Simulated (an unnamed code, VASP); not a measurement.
**Two plane-wave programs on V**

Contents of INCAR:

```
ALGO = Normal
EDIFF = 1E-6
ENCUT = 520
GGA = CA
ISIF = 2
ISMEAR = -1
LASPH = True
LCHARG = True
LELF = True
LREAL = False
LVHAR = True
LWAVE = False
NBANDS = 12
NELM = 100
PREC = Accurate
SIGMA = 0.1
```

File KPOINTS:

```
k-points
0
Gamma
  15 15 15
```

Contents of POSCAR:

```
V
1.0
    2.4121231622      0.0000000000      0.0000000000
    0.0000000000      2.4121231622      0.0000000000
    0.0000000000      0.0000000000      2.4121231622
V
1
Direct
    0.0000000000      0.0000000000      0.0000000000
```

Input for the unnamed code:

```yaml
crystal:
  lattice:
    - [2.4121231622, 0.0, 0.0]
    - [0.0, 2.4121231622, 0.0]
    - [0.0, 0.0, 2.4121231622]
  atoms:
    - { symbol: V, position: [0.0, 0.0, 0.0] }
hamiltonian:
  xc: lda
  pseudopotentials:
    kind: paw
    paw:
      V: "pseudopotentials/V.paw"
basis:
  ecutwfc: 420
  fft_grid_basis: typed
kpoints:
  mp_grid: { grid: [15, 15, 15], shift: [0, 0, 0] }
magnetization:
  spin_polarized: false
scf:
  occupations: { method: fermi_dirac, width: 0.1 }
  lower_state_search: "off"
output:
  stress: true
```

Alike in both runs: task single point; functional LDA; k mesh 15 × 15 × 15; occupations fermi-dirac, width 0.1 eV; no spin polarisation.

|  | VASP | unnamed code |
| --- | --- | --- |
| version | VASP 6.6.1 | unnamed code |
| potentials or method | VASP PAW LDA potentials, release 64 (V_sv), cutoff 520 eV | plane waves (420 eV) with PAW, scalar-relativistic |
| valence electrons in the cell | 13 | 13 |

```tsv
	VASP	unnamed code	unnamed code less VASP
pressure (GPa)	-4.7	-5.1	-0.46
```

LDA's correlation is that of Perdew and Zunger in VASP and of Perdew and Wang (1992) in the unnamed code.
